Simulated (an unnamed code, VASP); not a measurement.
# Two plane-wave programs on W

```xyz
1
Lattice="1.5076 0.8704 1.9468 -1.5076 0.8704 1.9468 0.0000 -1.7409 1.9468" Properties=species:S:1:pos:R:3 pbc="T T T"
W     0.0000    0.0000    0.0000
```

Alike in both runs: task single point; functional PBEsol; k mesh 9 × 9 × 9; occupations gaussian, width 0.1 eV; no spin polarisation.

```csv
,VASP,unnamed code
version,VASP 6.6.1,unnamed code
potentials or method,"VASP PAW PBE potentials, release 64 (W_sv), cutoff 500 eV","scalar-relativistic, plane waves, PAW"
valence electrons in the cell,14,14
```

|  | VASP | unnamed code | unnamed code less VASP |
| --- | --- | --- | --- |
| gap on the k mesh at the Fermi level (eV) | none | none | - |
| pressure (GPa) | 20.4 | 19.4 | -1.01 |
| traceless stress, the component that is largest in VASP (GPa) | 15.97 | 15.52 | -0.450 |

VASP's potentials were made for PBE, not for PBEsol. A gap of «none» marks a metal or a gap that the smearing closes. With one functional, cell and mesh, what is left measures potentials, basis and numerics.

Spin-orbit coupling is off throughout.
